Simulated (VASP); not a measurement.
Crystal: CsH.

```xyz
2
Lattice="0.0000 3.4952 3.4952 3.4952 0.0000 3.4952 3.4952 3.4952 0.0000" Properties=species:S:1:pos:R:3 pbc="T T T"
Cs    0.0000    0.0000    0.0000
H     1.7476    1.7476    1.7476
```

Program: VASP 6.6.1. Alike in all runs: task single point; potentials or basis VASP PAW PBE potentials, release 64 (Cs_sv, H); no spin polarisation; cell as given; smearing gaussian 0.01 eV.

Question: Order these runs on this cell by their band gap on the k mesh, lowest first.
A. level HSE06; k mesh 4 × 4 × 4; cutoff (eV) 520; grid for exact exchange (PRECFOCK) Normal; share of exact exchange 0.25; screening parameter 0.2079 1/Å
B. level PBE; k mesh 4 × 4 × 4; cutoff (eV) 500
C. level r2SCAN; k mesh 6 × 6 × 6; cutoff (eV) 520

Answer: B (2.87 eV), C (3.15 eV), A (3.78 eV).

Caveats: the structure was generated, so it needn't be the stable form of CsH; spin-orbit coupling is left out, which moves the levels of the heavy elements.

A k mesh can miss the band edges.

Cost: 3 timed runs behind this (inputs of 2 atoms) took 11 s to 2.2 min of wall time each, on one MPI rank of Intel Xeon (Emerald Rapids) or Intel Xeon 6975P-C (Granite Rapids). The hosts were shared with other jobs, which can slow a run.
